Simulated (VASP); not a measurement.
# SiRu (Pm-3m) in VASP: further runs

SiRu is run at these levels: PBEsol; tasks: single point.

All numbers are computed with VASP 6.6.1; they aren't measurements. Logs are shortened: lines on timing, memory, paths and dates and some standing lists are left out, and cuts for length are marked.

**1. The cell of the first run**

It takes space group Pm-3m (No. 221, cubic). The conventional cell has a = 2.894 Å, b = 2.894 Å, c = 2.894 Å, α = 90.00°, β = 90.00°, γ = 90.00°. Ru (site symmetry m-3m) has 8 Si at 2.51 Å and 6 Ru at 2.89 Å within 3.3 Å. Within 3.3 Å of Si (site symmetry m-3m) lie 8 Ru at 2.51 Å and 6 Si at 2.89 Å.

**2. Single point, PBEsol**

Contents of INCAR:

```
PREC = Accurate
ENCUT = 500
EDIFF = 1E-6
ISMEAR = -1
SIGMA = 0.05
LREAL = False
LASPH = True
NELM = 120
ALGO = Normal
ISIF = 2
LWAVE = False
LCHARG = True
GGA = PS
LELF = True
LVHAR = True
NBANDS = 16
GGA_COMPAT = False
```

Contents of KPOINTS:

```
regular mesh
0
Gamma
  9 9 9
```

Contents of POSCAR:

```
SiRu
1.0
    2.8943772270      0.0000000000      0.0000000000
    0.0000000000      2.8943772270      0.0000000000
    0.0000000000      0.0000000000      2.8943772270
Ru Si
1 1
Direct
    0.0000000000      0.0000000000      0.0000000000
    0.5000000000      0.5000000000      0.5000000000
```

Potentials or basis: VASP PAW PBE potentials, release 64 (Ru_pv, Si).

Command:

```sh
$ cat potpaw_PBE.64/Ru_pv/POTCAR potpaw_PBE.64/Si/POTCAR > POTCAR
$ mpirun -np 1 vasp_std > vasp.out
```

OUTCAR:

```text
PREC = Accurate
   ENCUT = 500
   EDIFF = 1E-6
   ISMEAR = -1
   LREAL = False
   LASPH = True
   NELM = 120
   ISIF = 2
   GGA = PS

 ion  position               nearest neighbor table
   1  0.000  0.000  0.000-   2 2.51   2 2.51   2 2.51   2 2.51   2 2.51   2 2.51   2 2.51   2 2.51

   2  0.500  0.500  0.500-   1 2.51   1 2.51   1 2.51   1 2.51   1 2.51   1 2.51   1 2.51   1 2.51

  LATTYP: Found a simple cubic cell.
 ALAT       =     2.8943772270

  Lattice vectors:

 A1 = (   2.8943772270,   0.0000000000,   0.0000000000)
 A2 = (   0.0000000000,   2.8943772270,   0.0000000000)
 A3 = (   0.0000000000,   0.0000000000,   2.8943772270)

Analysis of symmetry for initial positions (statically):
=====================================================================
 Subroutine PRICEL returns:
 Original cell was already a primitive cell.

 Routine SETGRP: Setting up the symmetry group for a
 simple cubic supercell.

 Subroutine GETGRP returns: Found 48 space group operations
 (whereof 48 operations were pure point group operations)
 out of a pool of 48 trial point group operations.

The static configuration has the point symmetry O_h .

Analysis of symmetry for dynamics (positions and initial velocities):
=====================================================================
 Subroutine PRICEL returns:
 Original cell was already a primitive cell.

 Routine SETGRP: Setting up the symmetry group for a
 simple cubic supercell.

 Subroutine GETGRP returns: Found 48 space group operations
 (whereof 48 operations were pure point group operations)
 out of a pool of 48 trial point group operations.

The dynamic configuration has the point symmetry O_h .

 Subroutine INISYM returns: Found 48 space group operations
 (whereof 48 operations are pure point group operations),
 and found     1 'primitive' translations

----------------------------------------------------------------------------------------

                                     Primitive cell

  volume of cell :      24.2474

  direct lattice vectors                    reciprocal lattice vectors
     2.894377227  0.000000000  0.000000000     0.345497467  0.000000000  0.000000000
     0.000000000  2.894377227  0.000000000     0.000000000  0.345497467  0.000000000
     0.000000000  0.000000000  2.894377227     0.000000000  0.000000000  0.345497467

  length of vectors
     2.894377227  2.894377227  2.894377227     0.345497467  0.345497467  0.345497467

  position of ions in fractional coordinates (direct lattice)
     0.000000000  0.000000000  0.000000000
     0.500000000  0.500000000  0.500000000

  ion indices of the primitive-cell ions
   primitive index   ion index
                 1           1
                 2           2

----------------------------------------------------------------------------------------

 KPOINTS: regular mesh

Automatic generation of k-mesh.
 Grid dimensions read from file:
 generate k-points for:    9    9    9

 Generating k-lattice:

  Cartesian coordinates                     Fractional coordinates (reciprocal lattice)
     0.038388607  0.000000000  0.000000000     0.111111111  0.000000000  0.000000000
     0.000000000  0.038388607  0.000000000     0.000000000  0.111111111  0.000000000
     0.000000000  0.000000000  0.038388607     0.000000000  0.000000000  0.111111111

  Length of vectors
     0.038388607  0.038388607  0.038388607

  Shift w.r.t. Gamma in fractional coordinates (k-lattice)
     0.000000000  0.000000000  0.000000000

 Subroutine IBZKPT returns following result:
 ===========================================

 Found     35 irreducible k-points:

 Following reciprocal coordinates:
            Coordinates               Weight
  0.000000  0.000000  0.000000      1.000000
  0.111111  0.000000  0.000000      6.000000
  0.222222  0.000000  0.000000      6.000000
  0.333333  0.000000  0.000000      6.000000
  0.444444  0.000000  0.000000      6.000000
  0.111111  0.111111  0.000000     12.000000
[... 16 lines left out ...]
  0.333333  0.333333  0.111111     24.000000
  0.444444  0.333333  0.111111     48.000000
 [... further k-points ...]
   k-points           NKPTS =     35   k-points in BZ     NKDIM =     35   number of bands    NBANDS=     16
   number of dos      NEDOS =    301   number of ions     NIONS =      2
   total plane-waves  NPLWV =  13824
   dimension x,y,z NGX =    24 NGY =   24 NGZ =   24
   dimension x,y,z NGXF=    48 NGYF=   48 NGZF=   48
   ions per type =               1   1
   NGX,Y,Z   is equivalent  to a cutoff of  13.79, 13.79, 13.79 a.u.
   NGXF,Y,Z  is equivalent  to a cutoff of  27.57, 27.57, 27.57 a.u.
 SYSTEM =  unknown system
   PREC   = accura    normal or accurate (medium, high low for compatibility)
   ISTART =      0    job   : 0-new  1-cont  2-samecut
   ICHARG =      2    charge: 1-file 2-atom 10-const
   ISPIN  =      1    spin polarized calculation?
   LNONCOLLINEAR =      F non collinear calculations
   LSORBIT =      F    spin-orbit coupling
   LASPH  =      T    aspherical Exc in radial PAW
   ENCUT  =  500.0 eV  36.75 Ry    6.06 a.u.   5.28  5.28  5.28*2*pi/ulx,y,z
   NELM   =    120;   NELMIN=  2; NELMDL= -5     # of ELM steps
   EDIFF  = 0.1E-05   stopping-criterion for ELM
   LREAL  =      F    real-space projection
   EDIFFG = 0.1E-04   stopping-criterion for IOM
   NSW    =      0    number of steps for IOM
   IBRION =     -1    ionic relax: 0-MD 1-quasi-New 2-CG
   NFREE  =      0    steps in history (QN), initial steepest desc. (CG)
   ISIF   =      2    stress and relaxation
   ISYM   =      2    0-nonsym 1-usesym 2-fastsym
   POTIM  = 0.5000    time-step for ionic-motion
   TEBEG  =    0.0;   TEEND  =   0.0 temperature during run
   PSTRESS=    0.0 pullay stress
   NELECT =      18.0000    total number of electrons
   NUPDOWN=      -1.0000    fix difference up-down
   EMIN   =  10.00;   EMAX   =-10.00  energy-range for DOS
   EFERMI =   0.00;   METHOD = LEGACY
   ISMEAR =    -1;   SIGMA  =   0.05  broadening in eV -4-tet -1-fermi 0-gaus
   EFERMI_NEDOS =   21; number of points for ismear=-14 and -15
   IALGO  =     38    algorithm
   IMIX   =      4    mixing-type and parameters
     AMIX     =   0.40;   BMIX     =  1.00
     AMIX_MAG =   1.60;   BMIX_MAG =  1.00
  volume/ion in A,a.u.               =      12.12        81.81
  Fermi-wavevector in a.u.,A,eV,Ry     =   1.482326  2.801191 29.895970  2.197292
  Thomas-Fermi vector in A             =   2.596126
   LORBIT       =      0    0 simple, 1 ext, 2 COOP (PROOUT), +10 PAW based schemes
   GGA     = PS    functional components
   LHFCALC =     F    Hartree Fock is set to
   AEXX    =    0.0000 exact exchange contribution
   IVDW    =     0    specifies the selected vdW correction
   LEPSILON=     F    determine dielectric tensor
   LRPA    =     F    only Hartree local field effects (RPA)
 non-spin polarized calculation
  energy-cutoff  :      500.00
  volume of cell :       24.25
 maximum number of plane-waves:       635
 NGX is ok and might be reduce to    24
   NGX = 11   NGY = 11   NGZ = 11

 number of electron      18.0000001 magnetization

 Free energy of the ion-electron system (eV)
  ---------------------------------------------------
  ext. energy  EPLUGINS =         0.00000000
  ---------------------------------------------------
  free energy    TOTEN  =       -17.33484578 eV

  energy without entropy =      -17.33150729  energy(sigma->0) =      -17.33317654

 E-fermi :  13.7886     XC(G=0): -13.4732

 val. band max:       13.7437188744   @ k =   0.4444   0.4444   0.3333
 cond. band min:      13.9455168016   @ k =   0.4444   0.4444   0.4444
 fundamental gap:      0.2017979272
 Fermi energy:        13.7886190016

 k-point     1 :       0.0000    0.0000    0.0000
  band No.  band energies     occupation
      1     -29.1231      2.00000
      2     -29.1231      2.00000
      3     -29.1231      2.00000
      4       0.3256      2.00000
      5       8.3767      2.00000
      6       8.3767      2.00000
[... 8 lines left out ...]
     15      24.5666      0.00000
     16      25.6516      0.00000

 k-point     2 :       0.1111    0.0000    0.0000
  band No.  band energies     occupation
      1     -29.1599      2.00000
      2     -29.1198      2.00000
      3     -29.1198      2.00000
      4       0.5728      2.00000
      5       8.3945      2.00000
      6       8.4781      2.00000
[... 8 lines left out ...]
     15      24.5735      0.00000
     16      26.5089      0.00000

 k-point     3 :       0.2222    0.0000    0.0000
  band No.  band energies     occupation
      1     -29.2522      2.00000
      2     -29.1116      2.00000
      3     -29.1116      2.00000
      4       1.2887      2.00000
      5       8.1567      2.00000
      6       8.7525      2.00000
[... 8 lines left out ...]
     15      24.5872      0.00000
     16      28.6926      0.00000

 k-point     4 :       0.3333    0.0000    0.0000
  band No.  band energies     occupation
      1     -29.3557      2.00000
      2     -29.1023      2.00000
      3     -29.1023      2.00000
      4       2.4031      2.00000
      5       7.1652      2.00000
      6       9.1020      2.00000
[... 8 lines left out ...]
     15      24.6049      0.00000
     16      26.3089      0.00000
[... 324 lines left out ...]
 k-point    22 :       0.4444    0.2222    0.1111
  band No.  band energies     occupation
      1     -29.4002      2.00000
      2     -29.2152      2.00000
      3     -29.1192      2.00000
      4       4.0979      2.00000
      5       6.6644      2.00000
      6       9.0565      2.00000
[... 8 lines left out ...]
     15      24.5795      0.00000
     16      24.6907      0.00000

 k-point    23 :       0.3333    0.3333    0.1111
  band No.  band energies     occupation
      1     -29.3251      2.00000
      2     -29.3188      2.00000
      3     -29.1160      2.00000
      4       3.7847      2.00000
      5       7.6750      2.00000
      6       8.8087      2.00000
[... 8 lines left out ...]
     15      25.1678      0.00000
     16      26.0623      0.00000

 k-point    24 :       0.4444    0.3333    0.1111
  band No.  band energies     occupation
      1     -29.3861      2.00000
      2     -29.3133      2.00000
      3     -29.1096      2.00000
      4       4.2231      2.00000
      5       7.4875      2.00000
      6       8.7660      2.00000
[... 8 lines left out ...]
     15      24.8383      0.00000
     16      25.7421      0.00000

 [... further k-points ...]

------------------------ aborting loop because EDIFF is reached ----------------------------------------

  FORCE on cell =-STRESS in cart. coord.  units (eV):
  Direction    XX          YY          ZZ          XY          YZ          ZX
  --------------------------------------------------------------------------------------
  -------------------------------------------------------------------------------------
  Total        0.7947015      0.7947015      0.7947015     -0.0000000     -0.0000000      0.0000000
  in kB       52.5108731     52.5108731     52.5108731     -0.0000000     -0.0000000      0.0000000
  external PRESSURE =      52.5108731 kB  Pullay stress =       0.0000000 kB

 VOLUME and BASIS-vectors are now :
 -----------------------------------------------------------------------------
  energy-cutoff  :      500.00
  volume of cell :       24.25
      direct lattice vectors                 reciprocal lattice vectors
     2.894377227  0.000000000  0.000000000     0.345497467  0.000000000  0.000000000
     0.000000000  2.894377227  0.000000000     0.000000000  0.345497467  0.000000000
     0.000000000  0.000000000  2.894377227     0.000000000  0.000000000  0.345497467

 POSITION                                       TOTAL-FORCE (eV/Angst)
 -----------------------------------------------------------------------------------
      0.00000      0.00000      0.00000         0.000000      0.000000      0.000000
      1.44719      1.44719      1.44719         0.000000      0.000000      0.000000
 -----------------------------------------------------------------------------------
    total drift:                               -0.000000      0.000000      0.000000

  FREE ENERGIE OF THE ION-ELECTRON SYSTEM (eV)
  ---------------------------------------------------
  free  energy   TOTEN  =       -17.3348457833 eV

  energy  without entropy=      -17.3315072887  energy(sigma->0) =      -17.33317654
```

It took 5.8 s on 1 thread of Intel Xeon Platinum 8488C (Sapphire Rapids), shared host; peak memory 0.13 GiB.

Results:

```yaml
Free_energy: -17.3348 eV
Pressure: 5.3 GPa
Band_gap_on_the_k_mesh: zero (band 9 reaches 13.95 eV, above the bottom of band 10 at 13.65 eV)
```

Caveat: the PAW data sets were made with another functional, which shifts forces and pressure a little.

**3. Single point, PBEsol**

This run uses another cell than the first one, of 11.93 Å³/atom, 0.984 times its volume.

Contents of INCAR:

```
ALGO = Normal ; EDIFF = 1E-6
ENCUT = 500 ; GGA = PS
GGA_COMPAT = F ; ISIF = 2
ISMEAR = -1 ; LASPH = T
LCHARG = F ; LREAL = F
LWAVE = F ; NBANDS = 16
NELM = 120 ; PREC = Accurate
SIGMA = 0.05
```

Contents of KPOINTS:

```
k-points
0
Gamma
  9 9 9
```

Contents of POSCAR:

```
SiRu
1.0
    2.8788780629      0.0000000000      0.0000000000
    0.0000000000      2.8788780629      0.0000000000
    0.0000000000      0.0000000000      2.8788780629
Ru Si
1 1
Direct
    0.0000000000      0.0000000000      0.0000000000
    0.5000000000      0.5000000000      0.5000000000
```

Potentials or basis: VASP PAW PBE potentials, release 64 (Ru_pv, Si).

Command:

```sh
$ cat potpaw_PBE.64/Ru_pv/POTCAR potpaw_PBE.64/Si/POTCAR > POTCAR
$ mpirun -np 1 vasp_std > vasp.out
```

OUTCAR:

```text
EDIFF = 1E-6
   ENCUT = 500
   GGA = PS
   ISIF = 2
   ISMEAR = -1
   LASPH = T
   LREAL = F
   NELM = 120
   PREC = Accurate

 ion  position               nearest neighbor table
   1  0.000  0.000  0.000-   2 2.49   2 2.49   2 2.49   2 2.49   2 2.49   2 2.49   2 2.49   2 2.49

   2  0.500  0.500  0.500-   1 2.49   1 2.49   1 2.49   1 2.49   1 2.49   1 2.49   1 2.49   1 2.49

  LATTYP: Found a simple cubic cell.
 ALAT       =     2.8788780629
[... 643 lines left out ...]

 [... further k-points ...]

------------------------ aborting loop because EDIFF is reached ----------------------------------------

  FORCE on cell =-STRESS in cart. coord.  units (eV):
  Direction    XX          YY          ZZ          XY          YZ          ZX
  --------------------------------------------------------------------------------------
  -------------------------------------------------------------------------------------
  Total        1.5298000      1.5298000      1.5298000     -0.0000000     -0.0000000      0.0000000
  in kB      102.7248316    102.7248316    102.7248316     -0.0000000     -0.0000000      0.0000000
  external PRESSURE =     102.7248316 kB  Pullay stress =       0.0000000 kB

 VOLUME and BASIS-vectors are now :
 -----------------------------------------------------------------------------
  energy-cutoff  :      500.00
  volume of cell :       23.86
      direct lattice vectors                 reciprocal lattice vectors
     2.878878063  0.000000000  0.000000000     0.347357539  0.000000000  0.000000000
     0.000000000  2.878878063  0.000000000     0.000000000  0.347357539  0.000000000
     0.000000000  0.000000000  2.878878063     0.000000000  0.000000000  0.347357539

 POSITION                                       TOTAL-FORCE (eV/Angst)
 -----------------------------------------------------------------------------------
      0.00000      0.00000      0.00000         0.000000      0.000000      0.000000
      1.43944      1.43944      1.43944         0.000000      0.000000      0.000000
 -----------------------------------------------------------------------------------
    total drift:                               -0.000000      0.000000      0.000000

  FREE ENERGIE OF THE ION-ELECTRON SYSTEM (eV)
  ---------------------------------------------------
  free  energy   TOTEN  =       -17.3159971474 eV

  energy  without entropy=      -17.3124328197  energy(sigma->0) =      -17.31421498
```

stdout:

```text
POSCAR found type information on POSCAR RuSi
 POSCAR found :  2 types and       2 ions
 scaLAPACK will be used
 -----------------------------------------------------------------------------
|                                                                             |
|                                                                             |
|     You enforced a specific xc type in the INCAR file but a different       |
|     I HOPE YOU KNOW WHAT YOU ARE DOING!                                     |
|                                                                             |
 -----------------------------------------------------------------------------

 LDA part: xc-table for (Slater+PW92), standard interpolation
 POSCAR, INCAR and KPOINTS ok, starting setup
 FFT: planning ... GRIDC
 FFT: planning ... GRID_SOFT
 FFT: planning ... GRID
 WAVECAR not read
 entering main loop
```

Run time: 5.5 s. Hardware: 1 thread of Intel Xeon Platinum 8488C (Sapphire Rapids), shared host; peak memory 0.14 GiB.

What came out:

- Free energy: -17.3160 eV
- Pressure: 10.3 GPa
- Band gap on the k mesh: zero (band 9 reaches 14.24 eV, above the bottom of band 10 at 13.97 eV)

Levels at points of the mesh, in eV from the Fermi level:
| k point | band 7 | band 8 | band 9 | band 10 | band 11 | band 12 |
| --- | --- | --- | --- | --- | --- | --- |
| (0.00, 0.00, 0.00) | -1.02 | -1.02 | -1.02 | 2.67 | 2.67 | 2.67 |

Caveat: the PAW data sets were made with another functional, which shifts forces and pressure a little.
